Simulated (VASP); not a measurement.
## Au: single point with r2SCAN

The system is Au.

```
Au
1.0
     0.00000    2.06127    2.06127
     2.06127    0.00000    2.06127
     2.06127    2.06127    0.00000
Au
1
Direct
  0.00000 0.00000 0.00000
```

- Program: VASP 6.6.1
- Task: single point
- Functional: r2SCAN
- Potentials or basis: VASP PAW PBE potentials, release 64 (Au)
- Cutoff: 550 eV
- k mesh: 9 × 9 × 9
- Occupations: methfessel-paxton, width 0.1 eV
- Spin: no spin polarisation
- Dipole correction: no
- Further INCAR settings: ALGO = Normal; EDIFF = 1e-06; NBANDS = 12

* Pressure: 0.3 GPa
* Band gap on the k mesh: zero (an odd number of electrons rules out a gap without spin polarisation)

Levels at points of the mesh, in eV from the Fermi level:
| k point | band 3 | band 4 | band 5 | band 6 | band 7 | band 8 | band 9 | band 10 |
| --- | --- | --- | --- | --- | --- | --- | --- | --- |
| (0.00, 0.00, 0.00) | -5.03 | -5.03 | -3.57 | -3.57 | 15.12 | 19.05 | 19.05 | 19.05 |

It took 48 s on 1 thread of Intel(R) Xeon(R) Processor (Emerald Rapids), on a shared host, peak memory 0.15 GiB.

Caveat: the PAW data sets were made with another functional, which shifts forces and pressure a little; spin-orbit coupling is left out, which moves the levels of the heavy elements.
